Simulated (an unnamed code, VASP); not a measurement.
# Pb in VASP and in the unnamed code

The input INCAR:

```
SYSTEM = Pb
ALGO     = Normal         ! electronic algorithm
EDIFF    = 1E-6           ! SCF threshold, eV
ENCUT    = 500            ! plane-wave cutoff, eV
GGA      = PS             ! functional
GGA_COMPAT= .FALSE.      
ISIF     = 2              ! what is computed and relaxed
ISMEAR   = 0              ! smearing method
LASPH    = .TRUE.         ! aspherical terms in the spheres
LCHARG   = .FALSE.        ! write CHGCAR
LREAL    = .FALSE.        ! projectors in reciprocal space
LWAVE    = .FALSE.        ! write WAVECAR
NBANDS   = 21             ! bands
NELM     = 120            ! most SCF steps
PREC     = Accurate       ! precision mode
SIGMA    = 0.1            ! smearing width, eV
```

The input KPOINTS:

```
k-points
0
G
  14 14 14
  0 0 0
```

Contents of POSCAR:

```
Pb
1.0
    0.0000000000      3.1943252416      5.0280211137
    1.8442084611      0.0000000000      5.0280211137
    1.8442084611      3.1943252416      0.0000000000
Pb
2
Direct
    0.1666700000      0.8333300000      0.1666700000
    0.8333300000      0.1666700000      0.8333300000
```

Input for the unnamed code:

```yaml
crystal:
  lattice:
    - [0.0, 3.1943252416, 5.0280211137]
    - [1.8442084611, 0.0, 5.0280211137]
    - [1.8442084611, 3.1943252416, 0.0]
  atoms:
    - { symbol: Pb, position: [0.16667, 0.83333, 0.16667] }
    - { symbol: Pb, position: [0.83333, 0.16667, 0.83333] }
basis:
  ecutwfc: 420
kpoints:
  mp_grid: { grid: [14, 14, 14] }
hamiltonian:
  xc: pbesol
scf:
  occupations: { method: gaussian, width: 0.1 }
output:
  forces: true
  stress: true
  eigenvalues: true
```

Alike in both runs: task single point; functional PBEsol; k mesh 14 × 14 × 14; occupations gaussian, width 0.1 eV; no spin polarisation.

|  | VASP | unnamed code |
| --- | --- | --- |
| version | VASP 6.6.1 | unnamed code |
| potentials or method | VASP PAW PBE potentials, release 64 (Pb_d) | scalar-relativistic, plane waves, PAW |
| plane-wave cutoff (eV) | 500 | 420 |
| valence electrons in the cell | 28 | 28 |

The unnamed code gave:

```
gap on the k mesh at the Fermi level (eV)                     : none
pressure (GPa)                                                : 122.1
traceless stress, the component that is largest in VASP (GPa) : -123.12
rms of the force components (eV/Å)                            : 0.035
```

Which values does VASP return?

gap on the k mesh at the Fermi level (eV): none; pressure (GPa): 122.4; traceless stress, the component that is largest in VASP (GPa): -123.48; rms of the force components (eV/Å): 0.036.

VASP's potentials were made for PBE, not for PBEsol. Atom by atom the forces differ by 0.000 eV/Å (rms over components). A gap of «none» marks a metal or a gap that the smearing closes. Both programs put the cell under a high pressure, so it lies far from rest at this level.

Spin-orbit coupling is off throughout. Noted on VASP's run: the cell as given lies far from equilibrium.
